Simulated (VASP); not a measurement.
Set up this calculation in VASP 6.6.1, as the native input.

| Item | Value |
| --- | --- |
| Task | single point |
| Functional | PBEsol |
| Potentials or basis | VASP PAW PBE potentials, release 64 (Se, B) |
| Cutoff | 500 eV |
| k mesh | 5 × 5 × 5, shifted |
| Occupations | methfessel-paxton, width 0.2767 eV |
| Spin | no spin polarisation |
| Dipole correction | no |
| Further INCAR settings | ALGO = Normal; EDIFF = 1e-06; NBANDS = 21 |

The structure of B6Se lies in POSCAR:

```
B6Se
1.0
    4.0809640000     -0.0280520000      0.0114690000
   -0.0280520000      4.1084870000      0.0294660000
    0.0114690000      0.0294660000      4.0913400000
Se B
1 6
Direct
    0.0102370000      0.0310620000      0.9643820000
    0.4334650000      0.4954900000      0.2096280000
    0.5207600000      0.4973250000      0.7999530000
    0.2210610000      0.4744940000      0.5168310000
    0.7717780000      0.5017520000      0.5226430000
    0.5200900000      0.2096750000      0.5010760000
    0.5105430000      0.8078190000      0.5367600000
```

These files were run (other wordings do the same):

INCAR

```
SYSTEM = B6Se
  PREC = Accurate
  ENCUT = 500
  EDIFF = 1E-6
  ISMEAR = 1
  SIGMA = 0.2767
  LREAL = .False.
  LASPH = .True.
  NELM = 120
  ALGO = Normal
  ISIF = 2
  LWAVE = .False.
  LCHARG = .False.
  GGA = PS
  NBANDS = 21
  GGA_COMPAT = .False.
```

KPOINTS

```
Automatic mesh
0
Gamma
  5 5 5
  0 0.5 0
```

Potentials or basis: VASP PAW PBE potentials, release 64 (Se, B).

Command:

```sh
$ cat potpaw_PBE.64/Se/POTCAR potpaw_PBE.64/B/POTCAR > POTCAR
$ mpirun -np 1 vasp_std > vasp.out
```

It gave:

| Quantity | Value |
| --- | --- |
| Pressure | 17.3 GPa |
| Largest force | 7.309 eV/Å |
| Band gap on the k mesh | zero (bands 12 and 13 overlap by 1.77 eV) |

Caveat: the stress differs along the axes, from 13 to 20 GPa; the PAW data sets were made with another functional, which shifts forces and pressure a little.

Run time: 67 s on 1 thread of Intel Xeon 8481C (shared host), peak memory 0.21 GiB.
